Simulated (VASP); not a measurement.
# TiN (Fm-3m) in VASP: further runs

The runs below take TiN through relaxation of cell and atoms, single point, with PBEsol.

Everything below comes from runs of VASP 6.6.1. Logs are shortened: lines on timing, memory, paths and dates and some standing lists are left out, and cuts for length are marked.

## (1) The cell of the first run

It takes space group Fm-3m (No. 225, cubic). Conventional cell: a = 4.238 Å, b = 4.238 Å, c = 4.238 Å, α = 90.00°, β = 90.00°, γ = 90.00°. Within 2.8 Å of Ti (site symmetry m-3m) lie 6 N at 2.12 Å. N (site symmetry m-3m) has 6 Ti at 2.12 Å within 2.8 Å.

## (2) Relaxation of cell and atoms, PBEsol

Input file INCAR:

```
SYSTEM = TiN
PREC = Accurate ; ENCUT = 600
EDIFF = 1E-7 ; ISMEAR = -1
SIGMA = 0.1 ; LREAL = .False.
LASPH = .True. ; NELM = 120
ALGO = Normal ; ISIF = 3
LWAVE = .False. ; LCHARG = .False.
GGA = PS ; IBRION = 2
NSW = 100 ; EDIFFG = -0.002
GGA_COMPAT = .False. ; NELMIN = 4
```

Input file KPOINTS:

```
Automatic mesh
0
Gamma
  14 14 14
  0 0 0
```

Input file POSCAR:

```
TiN
1.0
    2.1190000000      2.1190000000      0.0000000000
   -2.1190000000      2.1190000000      0.0000000000
    0.0000000000      2.1190000000      2.1190000000
Ti N
1 1
Direct
    0.0000000000      0.0000000000      0.0000000000
    0.5000000000      0.5000000000      0.0000000000
```

Potentials or basis: VASP PAW PBE potentials, release 64 (Ti_sv, N).

The run is started by

```console
> cat potpaw_PBE.64/Ti_sv/POTCAR potpaw_PBE.64/N/POTCAR > POTCAR
> mpirun -np 1 vasp_std > vasp.out
```

OUTCAR:

```text
SYSTEM = TiN
   PREC = Accurate
   ENCUT = 600
   EDIFF = 1E-7
   ISMEAR = -1
   LREAL = .False.
   LASPH = .True.
   NELM = 120
   ISIF = 3
   GGA = PS
   IBRION = 2
   NSW = 100
   EDIFFG = -0.002
   NELMIN = 4

 ion  position               nearest neighbor table
   1  0.000  0.000  0.000-   2 2.12   2 2.12   2 2.12   2 2.12   2 2.12   2 2.12
   2  0.500  0.500  0.000-   1 2.12   1 2.12   1 2.12   1 2.12   1 2.12   1 2.12

  LATTYP: Found a face centered cubic cell.
 ALAT       =     4.2380000000

  Lattice vectors:

 A1 = (   0.0000000000,   2.1190000000,   2.1190000000)
 A2 = (   2.1190000000,   0.0000000000,   2.1190000000)
 A3 = (   2.1190000000,   2.1190000000,   0.0000000000)

Analysis of symmetry for initial positions (statically):
=====================================================================
 Subroutine PRICEL returns:
 Original cell was already a primitive cell.

 Routine SETGRP: Setting up the symmetry group for a
 face centered cubic supercell.

 Subroutine GETGRP returns: Found 48 space group operations
 (whereof 48 operations were pure point group operations)
 out of a pool of 48 trial point group operations.

The static configuration has the point symmetry O_h .

Analysis of symmetry for dynamics (positions and initial velocities):
=====================================================================
 Subroutine PRICEL returns:
 Original cell was already a primitive cell.

 Routine SETGRP: Setting up the symmetry group for a
 face centered cubic supercell.

 Subroutine GETGRP returns: Found 48 space group operations
 (whereof 48 operations were pure point group operations)
 out of a pool of 48 trial point group operations.

The dynamic configuration has the point symmetry O_h .

 Subroutine INISYM returns: Found 48 space group operations
 (whereof 48 operations are pure point group operations),
 and found     1 'primitive' translations

----------------------------------------------------------------------------------------

                                     Primitive cell

  volume of cell :      19.0293

  direct lattice vectors                    reciprocal lattice vectors
     2.119000000  2.119000000  0.000000000     0.235960359  0.235960359 -0.235960359
    -2.119000000  2.119000000  0.000000000    -0.235960359  0.235960359 -0.235960359
     0.000000000  2.119000000  2.119000000     0.000000000  0.000000000  0.471920717

  length of vectors
     2.996718539  2.996718539  2.996718539     0.408695330  0.408695330  0.471920717

  position of ions in fractional coordinates (direct lattice)
     0.000000000  0.000000000  0.000000000
     0.500000000  0.500000000  0.000000000

  ion indices of the primitive-cell ions
   primitive index   ion index
                 1           1
                 2           2

----------------------------------------------------------------------------------------

 KPOINTS: Automatic mesh

Automatic generation of k-mesh.
 Grid dimensions read from file:
 generate k-points for:   14   14   14

 Generating k-lattice:

  Cartesian coordinates                     Fractional coordinates (reciprocal lattice)
     0.016854311  0.016854311 -0.016854311     0.071428571  0.000000000  0.000000000
    -0.016854311  0.016854311 -0.016854311     0.000000000  0.071428571  0.000000000
     0.000000000  0.000000000  0.033708623     0.000000000  0.000000000  0.071428571

  Length of vectors
     0.029192524  0.029192524  0.033708623

  Shift w.r.t. Gamma in fractional coordinates (k-lattice)
     0.000000000  0.000000000  0.000000000

 Subroutine IBZKPT returns following result:
 ===========================================

 Found    104 irreducible k-points:

 Following reciprocal coordinates:
            Coordinates               Weight
  0.000000  0.000000  0.000000      1.000000
  0.071429  0.000000  0.000000      8.000000
  0.142857  0.000000  0.000000      8.000000
  0.214286  0.000000  0.000000      8.000000
  0.285714  0.000000  0.000000      8.000000
  0.357143  0.000000  0.000000      8.000000
[... 16 lines left out ...]
  0.214286  0.142857  0.000000     24.000000
  0.285714  0.142857  0.000000     24.000000
 [... further k-points ...]
   k-points           NKPTS =    104   k-points in BZ     NKDIM =    104   number of bands    NBANDS=     12
   number of dos      NEDOS =    301   number of ions     NIONS =      2
   total plane-waves  NPLWV =  13824
   dimension x,y,z NGX =    24 NGY =   24 NGZ =   24
   dimension x,y,z NGXF=    48 NGYF=   48 NGZF=   48
   ions per type =               1   1
   NGX,Y,Z   is equivalent  to a cutoff of  13.31, 13.31, 13.31 a.u.
   NGXF,Y,Z  is equivalent  to a cutoff of  26.63, 26.63, 26.63 a.u.
 SYSTEM =  TiN
   PREC   = accura    normal or accurate (medium, high low for compatibility)
   ISTART =      0    job   : 0-new  1-cont  2-samecut
   ICHARG =      2    charge: 1-file 2-atom 10-const
   ISPIN  =      1    spin polarized calculation?
   LNONCOLLINEAR =      F non collinear calculations
   LSORBIT =      F    spin-orbit coupling
   LASPH  =      T    aspherical Exc in radial PAW
   ENCUT  =  600.0 eV  44.10 Ry    6.64 a.u.   5.99  5.99  5.99*2*pi/ulx,y,z
   NELM   =    120;   NELMIN=  4; NELMDL= -5     # of ELM steps
   EDIFF  = 0.1E-06   stopping-criterion for ELM
   LREAL  =      F    real-space projection
   EDIFFG = -.2E-02   stopping-criterion for IOM
   NSW    =    100    number of steps for IOM
   IBRION =      2    ionic relax: 0-MD 1-quasi-New 2-CG
   NFREE  =      1    steps in history (QN), initial steepest desc. (CG)
   ISIF   =      3    stress and relaxation
   ISYM   =      2    0-nonsym 1-usesym 2-fastsym
   POTIM  = 0.5000    time-step for ionic-motion
   TEBEG  =    0.0;   TEEND  =   0.0 temperature during run
   PSTRESS=    0.0 pullay stress
   NELECT =      17.0000    total number of electrons
   NUPDOWN=      -1.0000    fix difference up-down
   EMIN   =  10.00;   EMAX   =-10.00  energy-range for DOS
   EFERMI =   0.00;   METHOD = LEGACY
   ISMEAR =    -1;   SIGMA  =   0.10  broadening in eV -4-tet -1-fermi 0-gaus
   EFERMI_NEDOS =   21; number of points for ismear=-14 and -15
   IALGO  =     38    algorithm
   IMIX   =      4    mixing-type and parameters
     AMIX     =   0.40;   BMIX     =  1.00
     AMIX_MAG =   1.60;   BMIX_MAG =  1.00
  volume/ion in A,a.u.               =       9.51        64.21
  Fermi-wavevector in a.u.,A,eV,Ry     =   1.576704  2.979539 33.824024  2.485996
  Thomas-Fermi vector in A             =   2.677497
   LORBIT       =      0    0 simple, 1 ext, 2 COOP (PROOUT), +10 PAW based schemes
   GGA     = PS    functional components
   LHFCALC =     F    Hartree Fock is set to
   AEXX    =    0.0000 exact exchange contribution
   IVDW    =     0    specifies the selected vdW correction
   LEPSILON=     F    determine dielectric tensor
   LRPA    =     F    only Hartree local field effects (RPA)
 conjugate gradient relaxation of ions
 non-spin polarized calculation
  energy-cutoff  :      600.00
  volume of cell :       19.03
 maximum number of plane-waves:       647
   NGX = 11   NGY = 11   NGZ = 11

--------------------------------------- Ionic step        1  -------------------------------------------

 number of electron      17.0000001 magnetization

 Free energy of the ion-electron system (eV)
  ---------------------------------------------------
  ext. energy  EPLUGINS =         0.00000000
  ---------------------------------------------------
  free energy    TOTEN  =       -20.78658339 eV

  energy without entropy =      -20.75729033  energy(sigma->0) =      -20.77193686

------------------------ aborting loop because EDIFF is reached ----------------------------------------

  FORCE on cell =-STRESS in cart. coord.  units (eV):
  Direction    XX          YY          ZZ          XY          YZ          ZX
  --------------------------------------------------------------------------------------
  -------------------------------------------------------------------------------------
  Total       -0.7578827     -0.7578827     -0.7578827      0.0000000     -0.0000000      0.0000000
  in kB      -63.8101389    -63.8101389    -63.8101389      0.0000000     -0.0000000      0.0000000
  external PRESSURE =     -63.8101389 kB  Pullay stress =       0.0000000 kB
[... 93 lines left out ...]
  energy  without entropy=      -20.7666852952  energy(sigma->0) =      -20.78092685

--------------------------------------- Ionic step        4  -------------------------------------------

 number of electron      16.9999998 magnetization

 Free energy of the ion-electron system (eV)
  ---------------------------------------------------
  ext. energy  EPLUGINS =         0.00000000
  ---------------------------------------------------
  free energy    TOTEN  =       -20.79516764 eV

  energy without entropy =      -20.76670000  energy(sigma->0) =      -20.78093382

 E-fermi :  11.6535     XC(G=0): -13.3630

 val. band max:       11.6472473046   @ k =  -0.2857   0.0714   0.0000
 cond. band min:      11.6582506910   @ k =   0.0714   0.0714   0.0000
 fundamental gap:      0.0110033865
 Fermi energy:        11.6535052096

 k-point     1 :       0.0000    0.0000    0.0000
  band No.  band energies     occupation
      1     -45.9126      2.00000
      2     -21.9736      2.00000
      3     -21.9736      2.00000
      4     -21.9736      2.00000
      5      -5.5382      2.00000
      6       9.6069      2.00000
      7       9.6069      2.00000
      8       9.6069      2.00000
      9      11.0046      1.99697
     10      11.0046      1.99697
     11      11.0046      1.99697
     12      12.2531      0.00497
[... 331 lines left out ...]
 k-point    24 :       0.2857    0.1429    0.0000
  band No.  band energies     occupation
      1     -45.8182      2.00000
      2     -22.4984      2.00000
      3     -22.1276      2.00000
      4     -22.0155      2.00000
      5      -3.6562      2.00000
      6       4.6853      2.00000
      7       6.3871      2.00000
      8       6.7304      2.00000
      9      12.4447      0.00073
     10      12.8235      0.00002
     11      13.6604      0.00000
     12      15.1682      0.00000

 [... further k-points ...]

------------------------ aborting loop because EDIFF is reached ----------------------------------------

  FORCE on cell =-STRESS in cart. coord.  units (eV):
  Direction    XX          YY          ZZ          XY          YZ          ZX
  --------------------------------------------------------------------------------------
  -------------------------------------------------------------------------------------
  Total        0.0027028      0.0027028      0.0027028     -0.0000000      0.0000000     -0.0000000
  in kB        0.2327908      0.2327908      0.2327908     -0.0000000      0.0000000     -0.0000000
  external PRESSURE =       0.2327908 kB  Pullay stress =       0.0000000 kB
[... 17 lines left out ...]
  FREE ENERGIE OF THE ION-ELECTRON SYSTEM (eV)
  ---------------------------------------------------
  free  energy   TOTEN  =       -20.7951676351 eV

  energy  without entropy=      -20.7667000025  energy(sigma->0) =      -20.78093382

 reached required accuracy - stopping structural energy minimisation
```

Run time: 2.1 min. Hardware: 1 thread of Intel Xeon 8481C, shared host; peak memory 0.17 GiB.

Results:

```
Free energy                           : -20.7952 eV
Relaxed volume                        : 9.30 Å³/atom
Relaxed cell                          : a = 2.974 Å, b = 2.974 Å, c = 2.974 Å, α = 60.00°, β = 60.00°, γ = 90.00°
Space group after relaxing (to 0.1 Å) : Fm-3m (No. 225)
Energy gained by relaxing             : 4.3 meV/atom
Ionic steps                           : 4
Pressure after relaxing               : 0.0 GPa
Band gap on the k mesh                : zero (an odd number of electrons rules out a gap without spin polarisation)
```

Step by step:
| step | energy change (eV) | largest force (eV/Å) | pressure (GPa) | volume (Å³) |
| --- | --- | --- | --- | --- |
| 1 | 0.0000 | 0.0000 | -6.38 | 19.03 |
| 2 | 0.0106 | 0.0000 | 10.49 | 18.00 |
| 3 | -0.0086 | 0.0000 | -0.05 | 18.61 |
| 4 | -0.0086 | 0.0000 | 0.02 | 18.60 |

Final structure:
```cif
data_structure
_symmetry_space_group_name_H-M 'P 1'
_symmetry_Int_Tables_number 1
_cell_length_a 2.9741
_cell_length_b 2.9741
_cell_length_c 2.9741
_cell_angle_alpha 60.000
_cell_angle_beta 60.000
_cell_angle_gamma 90.000
_cell_volume 18.60
loop_
_atom_site_label
_atom_site_type_symbol
_atom_site_fract_x
_atom_site_fract_y
_atom_site_fract_z
_atom_site_occupancy
Ti1 Ti 0.00000 0.00000 0.00000 1
N1 N 0.50000 0.50000 0.00000 1
```

Caveat: the PAW data sets were made with another functional, which shifts forces and pressure a little; an odd number of electrons without spin polarisation forces a metal; a magnetic or distorted state may lie lower.

[end of part 1 of 2]
